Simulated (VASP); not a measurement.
Crystal: TiAl3.

```
CELL_PARAMETERS angstrom
-1.91111 1.91111 4.28067
1.91111 -1.91111 4.28067
1.91111 1.91111 -4.28067
ATOMIC_POSITIONS crystal
Ti 0.00000 0.00000 0.00000
Al 0.25000 0.75000 0.50000
Al 0.75000 0.25000 0.50000
Al 0.50000 0.50000 0.00000
```

| Quantity | Value |
| --- | --- |
| Program | VASP 6.6.1 |
| Task | relaxation of cell and atoms |
| Functional | PBEsol |
| Dispersion | D3(BJ) |
| Potentials or basis | VASP PAW PBE potentials, release 64 (Ti_sv, Al) |
| Cutoff | 600 eV |
| k mesh | 10 × 10 × 10 |
| Occupations | fermi-dirac, width 0.05 eV |
| Spin | no spin polarisation |

At the start: pressure -4.6 GPa; volume 15.63 Å³/atom.

Task: How do energy, volume and symmetry change on relaxing?

Result: Over 6 steps the energy falls by 9.6 meV/atom and the volume is 15.01 Å³/atom (-4.0 %); space group I4/mmm (No. 139, to 0.1 Å) before and after.

Step by step:
```
step  energy change (eV)  largest force (eV/Å)  pressure (GPa)  volume (Å³)
   1              0.0000                0.0000           -4.62        62.54
   2             -0.0247                0.0000            3.07        58.54
   3             -0.0382                0.0000            0.01        59.98
   4             -0.0382                0.0000           -0.09        60.03
   5             -0.0382                0.0000           -0.10        60.03
   6             -0.0382                0.0000           -0.10        60.03
```

Final structure:
```
CELL_PARAMETERS angstrom
-1.88612 1.88612 4.21870
1.88612 -1.88612 4.21870
1.88612 1.88612 -4.21870
ATOMIC_POSITIONS crystal
Ti 0.00000 0.00000 0.00000
Al 0.25000 0.75000 0.50000
Al 0.75000 0.25000 0.50000
Al 0.50000 0.50000 0.00000
```

Caveat: the PAW data sets were made with another functional, which shifts forces and pressure a little.

Cost: the PBEsol+D3(BJ) cell relaxation behind this (4 atoms in its input) took 40 min on one MPI rank of Intel Xeon Platinum 8488C (Sapphire Rapids). Launch command: `mpirun -np 1 vasp_std > vasp.out`. The host was shared with other jobs, which can slow a run.
